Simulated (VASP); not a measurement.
**PbS: single point with LDA**

PbS:

```xyz
2
Lattice="4.0897 0.0000 0.0000 -2.0448 3.5418 0.0000 0.0000 0.0000 3.7882" Properties=species:S:1:pos:R:3 pbc="T T T"
Pb    0.0000    0.0000    0.0000
S     2.0448    1.1806    1.8941
```

```
Program                : VASP 6.6.1
Task                   : single point
Functional             : LDA
Potentials or basis    : VASP PAW LDA potentials, release 64 (Pb_d, S)
Cutoff                 : 500 eV
k mesh                 : 8 × 8 × 7
Occupations            : gaussian, width 0.02 eV
Spin                   : no spin polarisation
Dipole correction      : no
Further INCAR settings : ALGO = Normal; EDIFF = 1e-06; NBANDS = 17
```

| Item | Value |
| --- | --- |
| Pressure | -4.2 GPa |
| Band gap on the k mesh | 0.07 eV (least direct gap 1.56 eV) |

Stress tensor (GPa, compression positive):
```
-4.01  0.00  0.00
 0.00 -4.01  0.00
 0.00  0.00 -4.68
```

Levels at points of the mesh, in eV from the valence-band top:
```csv
k point,band 6,band 7,band 8,band 9,band 10,band 11,band 12,band 13,band 14,band 15
"(0.00, 0.00, 0.00)",-13.04,-6.41,-2.08,-1.58,-1.58,3.43,3.43,5.26,6.46,6.94
"(0.50, 0.00, 0.00)",-11.91,-8.44,-2.61,-1.77,-1.07,1.93,3.90,5.24,5.38,11.07
```

Run time: 27 s on 1 thread of Intel(R) Xeon(R) Platinum 8259CL CPU @ 2.50GHz (Skylake/Cascade Lake), with other jobs on the host, peak memory 0.16 GiB.

Caveat: the cell stands under tension; spin-orbit coupling is left out, which moves the levels of the heavy elements. A k mesh can miss the band edges.
